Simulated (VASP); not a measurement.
# Be (P6_3/mmc) in VASP: further runs, part 2 of 2

VASP 6.6.1. Earlier steps stand in the parts before.

## (3) Relaxation of shape and atoms at fixed volume, PBEsol (6.90 Å³/atom)

This run uses another cell than the first one, of 6.90 Å³/atom.

Contents of INCAR:

```
PREC     = Accurate       # precision mode
ENCUT    = 600            # plane-wave cutoff, eV
EDIFF    = 1E-7           # SCF threshold, eV
ISMEAR   = 0              # smearing method
SIGMA    = 0.1            # smearing width, eV
LREAL    = False          # projectors in reciprocal space
LASPH    = True           # aspherical terms in the spheres
NELM     = 100            # most SCF steps
ALGO     = Normal         # electronic algorithm
ISIF     = 4              # what is computed and relaxed
LWAVE    = False          # write WAVECAR
LCHARG   = False          # write CHGCAR
GGA      = PS             # functional
IBRION   = 2              # ionic algorithm
NSW      = 50             # ionic steps
EDIFFG   = -0.01          # ionic threshold
```

Contents of KPOINTS:

```
Automatic mesh
0
Gamma
  24 24 12
```

Contents of POSCAR:

```
Be
1.0
    2.1598828996      0.0000000000      0.0000000000
   -1.0799414498      1.8705134603      0.0000000000
    0.0000000000      0.0000000000      3.4148506022
Be
2
Direct
    0.3333333333      0.6666666667      0.2500000000
    0.6666666667      0.3333333333      0.7500000000
```

Potentials or basis: VASP PAW PBE potentials, release 64 (Be).

Started as:

```
$ cat potpaw_PBE.64/Be/POTCAR > POTCAR
$ mpirun -np 1 vasp_std > vasp.out
```

It took 68 s on 1 thread of Oxide Virtual Turin-like, shared host; peak memory 0.12 GiB.

The run converged. Its results:

```
Free energy               : -7.8852 eV
Energy gained by relaxing : 0.0 meV/atom
Ionic steps               : 2
Pressure after relaxing   : 20.0 GPa
Band gap on the k mesh    : zero (bands 2 and 3 overlap by 2.22 eV)
```

Final structure:
```xyz
2
Lattice="2.1587 0.0000 0.0000 -1.0794 1.8695 0.0000 0.0000 0.0000 3.4185" Properties=species:S:1:pos:R:3 pbc="T T T"
Be    0.0000    1.2464    0.8546
Be    1.0794    0.6232    2.5638
```

Levels at points of the mesh, in eV from the Fermi level:
| k point | band 1 | band 2 | band 3 | band 4 | band 5 | band 6 |
| --- | --- | --- | --- | --- | --- | --- |
| (0.00, 0.00, 0.00) | -12.06 | -4.99 | 1.57 | 17.95 | 17.95 | 21.05 |
| (0.50, 0.00, 0.00) | -5.50 | -3.20 | 3.99 | 7.00 | 7.69 | 10.54 |
| (0.00, 0.00, 0.50) | -9.81 | -9.81 | 11.75 | 11.75 | 19.78 | 19.78 |
| (0.50, 0.00, 0.50) | -4.02 | -4.02 | 2.10 | 2.10 | 13.40 | 13.40 |

Caveat: the PAW data sets were made with another functional, which shifts forces and pressure a little.

## (4) Relaxation of shape and atoms at fixed volume, PBEsol (7.13 Å³/atom)

This run uses another cell than the first one, of 7.13 Å³/atom.

Contents of INCAR:

```
  ALGO = Fast
  EDIFF = 1E-7
  EDIFFG = -0.01
  ENCUT = 600
  GGA = PS
  IBRION = 2
  ISIF = 4
  ISMEAR = 0
  LASPH = T
  LCHARG = F
  LREAL = F
  LWAVE = F
  NELM = 60
  NSW = 50
  PREC = Accurate
  SIGMA = 0.1
```

Contents of KPOINTS:

```
k-points
0
Gamma
  24 24 12
```

Contents of POSCAR:

```
Be
1.0
    2.1854520457      0.0000000000      0.0000000000
   -1.0927260229      1.8926569903      0.0000000000
    0.0000000000      0.0000000000      3.4491197882
Be
2
Direct
    0.3333333333      0.6666666667      0.2500000000
    0.6666666667      0.3333333333      0.7500000000
```

Started as:

```
$ cat potpaw_PBE.64/Be/POTCAR > POTCAR
$ mpirun -np 1 vasp_std > vasp.out
```

Run time: 64 s. Hardware: 1 thread of Oxide Virtual Turin-like, shared host; peak memory 0.12 GiB.

It converged, with:

```
Free energy               : -7.9351 eV
Energy gained by relaxing : 0.0 meV/atom
Ionic steps               : 2
Pressure after relaxing   : 14.1 GPa
Band gap on the k mesh    : zero (bands 2 and 3 overlap by 2.18 eV)
```

Final structure:
```yaml
crystal:
  lattice:
    - [2.18413, 0.00000, 0.00000]
    - [-1.09206, 1.89151, 0.00000]
    - [0.00000, 0.00000, 3.45330]
  atoms:
    - { symbol: Be, position: [0.33333, 0.66667, 0.25000] }
    - { symbol: Be, position: [0.66667, 0.33333, 0.75000] }
```

Levels at points of the mesh, in eV from the Fermi level:
```
           k point  band 1  band 2  band 3  band 4  band 5
(0.00, 0.00, 0.00)  -11.87   -4.84    1.47   17.46   17.46
(0.50, 0.00, 0.00)   -5.37   -3.17    3.91    6.89    7.46
(0.00, 0.00, 0.50)   -9.64   -9.64   11.51   11.51   19.24
(0.50, 0.00, 0.50)   -3.91   -3.91    1.98    1.98   13.06
```

Caveat: the PAW data sets were made with another functional, which shifts forces and pressure a little.

## (5) Relaxation of shape and atoms at fixed volume, PBEsol (8.62 Å³/atom)

Contents of INCAR:

```
PREC = Accurate
ENCUT = 600
EDIFF = 1E-7
ISMEAR = 0
SIGMA = 0.1
LREAL = False
LASPH = True
NELM = 80
ALGO = Normal
ISIF = 4
LWAVE = False
LCHARG = False
GGA = PS
IBRION = 2
NSW = 50
EDIFFG = -0.01
```

Contents of KPOINTS:

```
regular mesh
0
Gamma
  24 24 12
```

Contents of POSCAR:

```
Be
1.0
    2.3325033807      0.0000000000      0.0000000000
   -1.1662516904      2.0200071821      0.0000000000
    0.0000000000      0.0000000000      3.6601389229
Be
2
Direct
    0.3333333333      0.6666666667      0.2500000000
    0.6666666667      0.3333333333      0.7500000000
```

Potentials or basis: VASP PAW PBE potentials, release 64 (Be).

Started as:

```
$ cat potpaw_PBE.64/Be/POTCAR > POTCAR
$ mpirun -np 1 vasp_std > vasp.out
```

OUTCAR:

```text
PREC = Accurate
   ENCUT = 600
   EDIFF = 1E-7
   ISMEAR = 0
   LREAL = False
   LASPH = True
   NELM = 80
   ISIF = 4
   GGA = PS
   IBRION = 2
   NSW = 50
   EDIFFG = -0.01

 ion  position               nearest neighbor table
   1  0.333  0.667  0.250-   2 2.27   2 2.27   2 2.27   2 2.27   2 2.27   2 2.27
   2  0.667  0.333  0.750-   1 2.27   1 2.27   1 2.27   1 2.27   1 2.27   1 2.27

  LATTYP: Found a hexagonal cell.
 ALAT       =     2.3325033807
[... 458 lines left out ...]

  FORCE on cell =-STRESS in cart. coord.  units (eV):
  Direction    XX          YY          ZZ          XY          YZ          ZX
  --------------------------------------------------------------------------------------
  -------------------------------------------------------------------------------------
  Total       -1.0476335     -1.0476335     -1.0643420      0.0000000      0.0000000      0.0000000
  in kB      -97.3301043    -97.3301043    -98.8824007      0.0000000      0.0000000      0.0000000
  external PRESSURE =     -97.8475364 kB  Pullay stress =       0.0000000 kB

 VOLUME and BASIS-vectors are now :
 -----------------------------------------------------------------------------
  energy-cutoff  :      600.00
  volume of cell :       17.25
      direct lattice vectors                 reciprocal lattice vectors
     2.333646832  0.000000000  0.000000000     0.428513855  0.247402590 -0.000000000
    -1.166823416  2.020997440  0.000000000    -0.000000000  0.494805179  0.000000000
     0.000000000  0.000000000  3.656552978     0.000000000 -0.000000000  0.273481611

 POSITION                                       TOTAL-FORCE (eV/Angst)
 -----------------------------------------------------------------------------------
     -0.00000      1.34733      0.91414         0.000000      0.000000      0.000000
      1.16682      0.67367      2.74241        -0.000000     -0.000000      0.000000
 -----------------------------------------------------------------------------------
    total drift:                                0.000000     -0.000000      0.000000

  FREE ENERGIE OF THE ION-ELECTRON SYSTEM (eV)
  ---------------------------------------------------
  free  energy   TOTEN  =        -7.9453119598 eV

  energy  without entropy=       -7.9442972813  energy(sigma->0) =       -7.94480462

 reached required accuracy - stopping structural energy minimisation
```

OSZICAR:

```text
N       E                     dE             d eps       ncg     rms          rms(c)
DAV:   1    -0.221840948931E+01   -0.22184E+01   -0.18776E+03  5154   0.605E+02
DAV:   2    -0.791912898592E+01   -0.57007E+01   -0.53385E+01  7800   0.689E+01
DAV:   3    -0.797222910642E+01   -0.53100E-01   -0.52849E-01  6720   0.553E+00
DAV:   4    -0.797231827338E+01   -0.89167E-04   -0.89121E-04  7632   0.197E-01
DAV:   5    -0.797231846489E+01   -0.19151E-06   -0.19223E-06  6720   0.329E-03    0.115E+00
DAV:   6    -0.795364735306E+01    0.18671E-01   -0.16963E-03  5916   0.537E-01    0.697E-01
DAV:   7    -0.794527369507E+01    0.83737E-02   -0.27483E-03  6024   0.569E-01    0.108E-02
DAV:   8    -0.794527320968E+01    0.48539E-06   -0.13860E-05  8154   0.354E-02    0.458E-03
DAV:   9    -0.794527387354E+01   -0.66387E-06   -0.35086E-07  6276   0.606E-03    0.508E-04
DAV:  10    -0.794527378947E+01    0.84073E-07   -0.19300E-09  4704   0.414E-04
   1 F= -.79452738E+01 E0= -.79447525E+01  d E =-.794527E+01
       N       E                     dE             d eps       ncg     rms          rms(c)
DAV:   1    -0.794531250803E+01   -0.38634E-04   -0.33001E-04  6594   0.121E-01    0.656E-03
DAV:   2    -0.794531218451E+01    0.32352E-06   -0.16700E-06  6402   0.120E-02    0.396E-03
DAV:   3    -0.794531195986E+01    0.22464E-06   -0.23600E-07  6876   0.271E-03    0.644E-05
DAV:   4    -0.794531195982E+01    0.47478E-10   -0.21866E-09  3534   0.459E-04
   2 F= -.79453120E+01 E0= -.79448046E+01  d E =-.381703E-04
```

CONTCAR:

```text
Be
   1.00000000000000
     2.3336468316693852    0.0000000000014407    0.0000000000000000
    -1.1668234158834696    2.0209974396867145    0.0000000000000000
     0.0000000000000000    0.0000000000000000    3.6565529783573409
  Be
     2
Direct
     0.3333333332999970    0.6666666667000030    0.2500000000000000
     0.6666666667000030    0.3333333332999970    0.7500000000000000

  0.00000000E+00  0.00000000E+00  0.00000000E+00
  0.00000000E+00  0.00000000E+00  0.00000000E+00
```

Wall time 76 s (1 thread of Oxide Virtual Turin-like, shared host); peak memory 0.13 GiB.

Results:

- Free energy: -7.9453 eV
- Energy gained by relaxing: 0.0 meV/atom
- Ionic steps: 2
- Pressure after relaxing: -9.8 GPa
- Band gap on the k mesh: zero (bands 2 and 3 overlap by 2.00 eV)

Stress tensor (GPa, compression positive):
```
-9.73  0.00  0.00
 0.00 -9.73  0.00
 0.00  0.00 -9.89
```

Final structure:
```yaml
crystal:
  lattice:
    - [2.33365, 0.00000, 0.00000]
    - [-1.16682, 2.02100, 0.00000]
    - [0.00000, 0.00000, 3.65655]
  atoms:
    - { symbol: Be, position: [0.33333, 0.66667, 0.25000] }
    - { symbol: Be, position: [0.66667, 0.33333, 0.75000] }
```

Levels at points of the mesh, in eV from the Fermi level:
```tsv
k point	band 1	band 2	band 3	band 4	band 5
(0.00, 0.00, 0.00)	-10.83	-4.07	0.97	14.89	14.89
(0.50, 0.00, 0.00)	-4.68	-3.02	3.47	6.24	6.29
(0.00, 0.00, 0.50)	-8.73	-8.73	10.19	10.19	16.44
(0.50, 0.00, 0.50)	-3.35	-3.35	1.35	1.35	11.25
```

Caveat: the PAW data sets were made with another functional, which shifts forces and pressure a little.

## (6) The runs side by side

```tsv
task	cell	cutoff (eV)	gap on the mesh (eV)	pressure (GPa)
single point	a = 2.334, b = 2.334, c = 3.655 Å, angles 90.0, 90.0, 120.0°, 2 atoms	520	none	-9.8
relaxation of shape and atoms at fixed volume	relaxed from a = 2.160, b = 2.160, c = 3.415 Å, angles 90.0, 90.0, 120.0°, 2 atoms	600	none	20.0
relaxation of shape and atoms at fixed volume	relaxed from a = 2.185, b = 2.185, c = 3.449 Å, angles 90.0, 90.0, 120.0°, 2 atoms	600	none	14.1
relaxation of shape and atoms at fixed volume	relaxed from a = 2.333, b = 2.333, c = 3.660 Å, angles 90.0, 90.0, 120.0°, 2 atoms	600	none	-9.8
```

Alike in all rows: level PBEsol; potentials or basis VASP PAW PBE potentials, release 64 (Be); no spin polarisation; k mesh 24 × 24 × 12; smearing gaussian 0.1 eV.

Caveats: the PAW data sets were made with another functional, which shifts forces and pressure a little; the cell stands under tension (at least some runs).

Absolute energies hang on the potentials; compare differences alone.
